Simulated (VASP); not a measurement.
Write the native input for VASP 6.6.1 that does the following.

| Quantity | Value |
| --- | --- |
| Task | single point |
| Functional | PBE |
| Potentials or basis | VASP PAW PBE potentials, release 64 (Ba_sv, Ti_sv, O) |
| Cutoff | 600 eV |
| k mesh | 7 × 7 × 7 |
| Occupations | gaussian, width 0.1922 eV |
| Spin | no spin polarisation |
| Dipole correction | no |
| Further INCAR settings | ALGO = Normal; EDIFF = 1e-06; NBANDS = 28 |

The structure of BaTiO3 lies in POSCAR:

```
BaTiO3
1.0
    3.9510732400      0.0000000000      0.0000000000
    0.0000000000      3.9510732400      0.0000000000
    0.0000000000      0.0000000000      3.9510732400
Ba Ti O
1 1 3
Direct
    0.0000000000      0.0000000000      0.0000000000
    0.5000000000      0.5000000000      0.5000000000
    0.0000000000      0.5000000000      0.5000000000
    0.5000000000      0.0000000000      0.5000000000
    0.5000000000      0.5000000000      0.0000000000
```

The input as run:

INCAR

```
  PREC = Accurate
  ENCUT = 600
  EDIFF = 1E-6
  ISMEAR = 0
  SIGMA = 0.1922
  LREAL = False
  LASPH = True
  NELM = 120
  ALGO = Normal
  ISIF = 2
  LWAVE = False
  LCHARG = False
  GGA = PE
  NBANDS = 28
  GGA_COMPAT = False
```

KPOINTS

```
Automatic mesh
0
Gamma
  7 7 7
```

Potentials or basis: VASP PAW PBE potentials, release 64 (Ba_sv, Ti_sv, O).

Launch:

```console
$ cat potpaw_PBE.64/Ba_sv/POTCAR potpaw_PBE.64/Ti_sv/POTCAR potpaw_PBE.64/O/POTCAR > POTCAR
$ mpirun -np 1 vasp_std > vasp.out
```

It gave:

```json
{
 "Pressure": "11.3 GPa",
 "Band gap on the k mesh": "1.89 eV (least direct gap 1.93 eV)"
}
```

Caveat: the cell stands under pressure; spin-orbit coupling is left out, which moves the levels of the heavy elements; an odd mesh through Γ misses points on the zone boundary, where band edges can lie.

It took 52 s on 1 thread of Intel Xeon 8481C, with other jobs on the host, peak memory 0.2 GiB.
